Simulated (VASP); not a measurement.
Input of a VASP 6.6.1 run:

INCAR

```
SYSTEM = BAs
PREC = Accurate
ENCUT = 500
EDIFF = 1E-6
ISMEAR = 0
SIGMA = 0.02
LREAL = .FALSE.
LASPH = .TRUE.
NELM = 120
ALGO = Normal
ISIF = 2
LWAVE = .FALSE.
LCHARG = .FALSE.
GGA = PE
NBANDS = 16
GGA_COMPAT = .FALSE.
```

The input KPOINTS:

```
regular mesh
0
G
  8 6 8
  0 0 0
```

File POSCAR:

```
BAs
1.0
    3.4005398741      0.0000000000      0.0000000000
    0.0000000000      4.8090896753      0.0000000000
    0.0000000000      0.0000000000      3.4005398741
B As
2 2
Direct
    0.0000000000      0.0000000000      0.0000000000
    0.5000000000      0.5000000000      0.4999853000
    0.5000000000      0.2500000000      0.0000000000
    0.0000000000      0.7500000000      0.4999853000
```

Potentials or basis: VASP PAW PBE potentials, release 64 (B, As).

The run is started by

```sh
$ cat potpaw_PBE.64/B/POTCAR potpaw_PBE.64/As/POTCAR > POTCAR
$ mpirun -np 1 vasp_std > vasp.out
```

Question: What does it give for the band gap on the k mesh?

Answer: 1.20 eV.

Question: What does it give for the pressure?

Answer: 0.6 GPa.

A k mesh can miss the band edges.

The PBE single point behind this (4 atoms in its input) took 64 s on one MPI rank of Intel Xeon 8481C. The host was shared with other jobs.
